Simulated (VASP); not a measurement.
# NbCd3 (Fm-3m) in VASP: notebook

The runs below take NbCd3 through single point, with PBE.

All numbers are computed with VASP 6.6.1; they aren't measurements. Logs are shortened: lines on timing, memory, paths and dates and some standing lists are left out, and cuts for length are marked.

## 1. The cell of the first run

It takes space group Fm-3m (No. 225, cubic). Conventional cell: a = 6.882 Å, b = 6.882 Å, c = 6.882 Å, α = 90.00°, β = 90.00°, γ = 90.00°. Within 3.9 Å of Nb (site symmetry m-3m) lie 14 Cd at 2.98 to 3.44 Å. Within 3.9 Å of Cd (site symmetry m-3m) lie 8 Cd at 2.98 Å and 6 Nb at 3.44 Å. Cd (site symmetry -43m) has 4 Nb at 2.98 Å and 10 Cd at 2.98 to 3.44 Å within 3.9 Å.

The cell was generated, and may not be a known phase.

## 2. Single point, PBE

Contents of INCAR:

```
SYSTEM = NbCd3
ALGO = Normal
EDIFF = 1E-6
ENCUT = 500
GGA = PE
GGA_COMPAT = .False.
ISIF = 2
ISMEAR = 0
LASPH = .True.
LCHARG = .False.
LREAL = .False.
LWAVE = .False.
NBANDS = 32
NELM = 120
PREC = Accurate
SIGMA = 0.2
```

Contents of KPOINTS:

```
k-points
0
Gamma
  5 5 5
  0 0 0
```

Contents of POSCAR:

```
NbCd3
1.0
    0.0000000000      3.4408692097      3.4408692097
    3.4408692097      0.0000000000      3.4408692097
    3.4408692097      3.4408692097      0.0000000000
Nb Cd
1 3
Direct
    0.0000000000      0.0000000000      0.0000000000
    0.5000000000      0.5000000000      0.5000000000
    0.2500000000      0.2500000000      0.2500000000
    0.7500000000      0.7500000000      0.7500000000
```

Potentials or basis: VASP PAW PBE potentials, release 64 (Nb_sv, Cd).

The run is started by

```bash
$ cat potpaw_PBE.64/Nb_sv/POTCAR potpaw_PBE.64/Cd/POTCAR > POTCAR
$ mpirun -np 1 vasp_std > vasp.out
```

OUTCAR:

```text
SYSTEM = NbCd3
   EDIFF = 1E-6
   ENCUT = 500
   GGA = PE
   ISIF = 2
   ISMEAR = 0
   LASPH = .True.
   LREAL = .False.
   NELM = 120
   PREC = Accurate

 ion  position               nearest neighbor table
   1  0.000  0.000  0.000-   4 2.98   4 2.98   4 2.98   3 2.98   4 2.98   3 2.98   3 2.98   3 2.98

   2  0.500  0.500  0.500-   3 2.98   3 2.98   3 2.98   3 2.98   4 2.98   4 2.98   4 2.98   4 2.98

   3  0.250  0.250  0.250-   1 2.98   1 2.98   1 2.98   1 2.98   2 2.98   2 2.98   2 2.98   2 2.98
                             4 3.44   4 3.44   4 3.44   4 3.44   4 3.44   4 3.44
   4  0.750  0.750  0.750-   2 2.98   2 2.98   2 2.98   1 2.98   2 2.98   1 2.98   1 2.98   1 2.98
                             3 3.44   3 3.44   3 3.44   3 3.44   3 3.44   3 3.44

  LATTYP: Found a face centered cubic cell.
 ALAT       =     6.8817384194

  Lattice vectors:

 A1 = (   0.0000000000,   3.4408692097,   3.4408692097)
 A2 = (   3.4408692097,   0.0000000000,   3.4408692097)
 A3 = (   3.4408692097,   3.4408692097,   0.0000000000)

Analysis of symmetry for initial positions (statically):
=====================================================================
 Subroutine PRICEL returns:
 Original cell was already a primitive cell.

 Routine SETGRP: Setting up the symmetry group for a
 face centered cubic supercell.

 Subroutine GETGRP returns: Found 48 space group operations
 (whereof 48 operations were pure point group operations)
 out of a pool of 48 trial point group operations.

The static configuration has the point symmetry O_h .

Analysis of symmetry for dynamics (positions and initial velocities):
=====================================================================
 Subroutine PRICEL returns:
 Original cell was already a primitive cell.

 Routine SETGRP: Setting up the symmetry group for a
 face centered cubic supercell.

 Subroutine GETGRP returns: Found 48 space group operations
 (whereof 48 operations were pure point group operations)
 out of a pool of 48 trial point group operations.

The dynamic configuration has the point symmetry O_h .

 Subroutine INISYM returns: Found 48 space group operations
 (whereof 48 operations are pure point group operations),
 and found     1 'primitive' translations

----------------------------------------------------------------------------------------

                                     Primitive cell

  volume of cell :      81.4769

[... 76 lines left out ...]
   NELM   =    120;   NELMIN=  2; NELMDL= -5     # of ELM steps
   EDIFF  = 0.1E-05   stopping-criterion for ELM
   LREAL  =      F    real-space projection
   EDIFFG = 0.1E-04   stopping-criterion for IOM
   NSW    =      0    number of steps for IOM
   IBRION =     -1    ionic relax: 0-MD 1-quasi-New 2-CG
   NFREE  =      0    steps in history (QN), initial steepest desc. (CG)
   ISIF   =      2    stress and relaxation
   ISYM   =      2    0-nonsym 1-usesym 2-fastsym
   POTIM  = 0.5000    time-step for ionic-motion
   TEBEG  =    0.0;   TEEND  =   0.0 temperature during run
   PSTRESS=    0.0 pullay stress
   NELECT =      49.0000    total number of electrons
   NUPDOWN=      -1.0000    fix difference up-down
   EMIN   =  10.00;   EMAX   =-10.00  energy-range for DOS
   EFERMI =   0.00;   METHOD = LEGACY
   ISMEAR =     0;   SIGMA  =   0.20  broadening in eV -4-tet -1-fermi 0-gaus
   EFERMI_NEDOS =   21; number of points for ismear=-14 and -15
   IALGO  =     38    algorithm
   IMIX   =      4    mixing-type and parameters
     AMIX     =   0.40;   BMIX     =  1.00
     AMIX_MAG =   1.60;   BMIX_MAG =  1.00
  volume/ion in A,a.u.               =      20.37       137.46
  Fermi-wavevector in a.u.,A,eV,Ry     =   1.381854  2.611325 25.980587  1.909519
  Thomas-Fermi vector in A             =   2.506599
   LORBIT       =      0    0 simple, 1 ext, 2 COOP (PROOUT), +10 PAW based schemes
   GGA     = PE    functional components
   LHFCALC =     F    Hartree Fock is set to
   AEXX    =    0.0000 exact exchange contribution
   IVDW    =     0    specifies the selected vdW correction
   LEPSILON=     F    determine dielectric tensor
   LRPA    =     F    only Hartree local field effects (RPA)
 non-spin polarized calculation
 Gauss-broadening in eV      SIGMA  =   0.20
  energy-cutoff  :      500.00
  volume of cell :       81.48
 maximum number of plane-waves:      2085
   NGX = 17   NGY = 17   NGZ = 17

 number of electron      49.0000019 magnetization

 Free energy of the ion-electron system (eV)
  ---------------------------------------------------
  ext. energy  EPLUGINS =         0.00000000
  ---------------------------------------------------
  free energy    TOTEN  =       -10.84896201 eV

  energy without entropy =      -10.75261379  energy(sigma->0) =      -10.80078790

 E-fermi :   5.1220     XC(G=0): -11.5003

 val. band max:        4.9878903509   @ k =  -0.4000   0.2000   0.0000
 cond. band min:       5.1293750702   @ k =   0.4000   0.0000   0.0000
 fundamental gap:      0.1414847193
 Fermi energy:         5.1220442306

 k-point     1 :       0.0000    0.0000    0.0000
  band No.  band energies     occupation
      1     -50.2405      2.00000
      2     -26.3179      2.00000
      3     -26.3179      2.00000
      4     -26.3179      2.00000
      5      -4.6023      2.00000
      6      -4.6023      2.00000
[... 339 lines left out ...]
     31      10.5430      0.00000
     32      12.5937      0.00000

------------------------ aborting loop because EDIFF is reached ----------------------------------------

  FORCE on cell =-STRESS in cart. coord.  units (eV):
  Direction    XX          YY          ZZ          XY          YZ          ZX
  --------------------------------------------------------------------------------------
  -------------------------------------------------------------------------------------
  Total        0.0697102      0.0697102      0.0697102      0.0000000      0.0000000     -0.0000000
  in kB        1.3707946      1.3707946      1.3707946      0.0000000      0.0000000     -0.0000000
  external PRESSURE =       1.3707946 kB  Pullay stress =       0.0000000 kB

 VOLUME and BASIS-vectors are now :
 -----------------------------------------------------------------------------
  energy-cutoff  :      500.00
  volume of cell :       81.48
      direct lattice vectors                 reciprocal lattice vectors
     0.000000000  3.440869210  3.440869210    -0.145312120  0.145312120  0.145312120
     3.440869210  0.000000000  3.440869210     0.145312120 -0.145312120  0.145312120
     3.440869210  3.440869210  0.000000000     0.145312120  0.145312120 -0.145312120

 POSITION                                       TOTAL-FORCE (eV/Angst)
 -----------------------------------------------------------------------------------
      0.00000      0.00000      0.00000        -0.000000      0.000000      0.000000
      3.44087      3.44087      3.44087        -0.000000      0.000000      0.000000
      1.72043      1.72043      1.72043        -0.000000     -0.000000     -0.000000
      5.16130      5.16130      5.16130         0.000000      0.000000      0.000000
 -----------------------------------------------------------------------------------
    total drift:                                0.000000      0.000000      0.000000

  FREE ENERGIE OF THE ION-ELECTRON SYSTEM (eV)
  ---------------------------------------------------
  free  energy   TOTEN  =       -10.8489620101 eV

  energy  without entropy=      -10.7526137854  energy(sigma->0) =      -10.80078790
```

stdout:

```text
POSCAR found type information on POSCAR NbCd
 POSCAR found :  2 types and       4 ions
 scaLAPACK will be used
 LDA part: xc-table for (Slater+PW92), standard interpolation
 POSCAR, INCAR and KPOINTS ok, starting setup
 FFT: planning ... GRIDC
 FFT: planning ... GRID_SOFT
 FFT: planning ... GRID
 WAVECAR not read
 entering main loop
```

Wall time 37 s (1 thread of Intel Xeon (Emerald Rapids), shared host); peak memory 0.21 GiB.

Results:

- Free energy: -10.8490 eV
- Pressure: 0.1 GPa
- Band gap on the k mesh: zero (an odd number of electrons rules out a gap without spin polarisation)

Levels at points of the mesh, in eV from the Fermi level:
| k point | band 21 | band 22 | band 23 | band 24 | band 25 | band 26 | band 27 | band 28 |
| --- | --- | --- | --- | --- | --- | --- | --- | --- |
| (0.00, 0.00, 0.00) | -1.52 | -1.52 | -1.52 | 0.22 | 0.22 | 1.30 | 2.81 | 2.81 |

## 3. Single point, PBE

This run uses another cell than the first one, of 20.28 Å³/atom.

Contents of INCAR:

```
SYSTEM = NbCd3
PREC = Accurate
ENCUT = 500
EDIFF = 1E-6
ISMEAR = 0
SIGMA = 0.2
LREAL = .False.
LASPH = .True.
NELM = 120
ALGO = Normal
ISIF = 2
LWAVE = .False.
LCHARG = .False.
GGA = PE
NBANDS = 32
GGA_COMPAT = .False.
```

Contents of KPOINTS:

```
Automatic mesh
0
Gamma
  5 5 5
  0 0 0
```

Contents of POSCAR:

```
NbCd3
1.0
    0.0000000000      3.4360000907      3.4360000907
    3.4360000907      0.0000000000      3.4360000907
    3.4360000907      3.4360000907      0.0000000000
Nb Cd
1 3
Direct
    0.5000000000      0.5000000000      0.5000000000
    0.7500000000      0.7500000000      0.7500000000
    0.2500000000      0.2500000000      0.2500000000
    0.0000000000      0.0000000000      0.0000000000
```

Potentials or basis: VASP PAW PBE potentials, release 64 (Nb_sv, Cd).

The run is started by

```bash
$ cat potpaw_PBE.64/Nb_sv/POTCAR potpaw_PBE.64/Cd/POTCAR > POTCAR
$ mpirun -np 1 vasp_std > vasp.out
```

Wall time 29 s (1 thread of Intel Xeon 8481C, shared host); peak memory 0.21 GiB.

The run converged. Its results:

| Quantity | Value |
| --- | --- |
| Free energy | -10.8483 eV |
| Pressure | 0.5 GPa |
| Band gap on the k mesh | zero (an odd number of electrons rules out a gap without spin polarisation) |

Levels at points of the mesh, in eV from the Fermi level:
```
           k point  band 20  band 21  band 22  band 23  band 24  band 25  band 26  band 27  band 28  band 29
(0.00, 0.00, 0.00)    -8.50    -1.53    -1.53    -1.53     0.22     0.22     1.31     2.81     2.81     2.81
```

The gap in the log of VASP goes by the Fermi energy; the results here count the filled bands.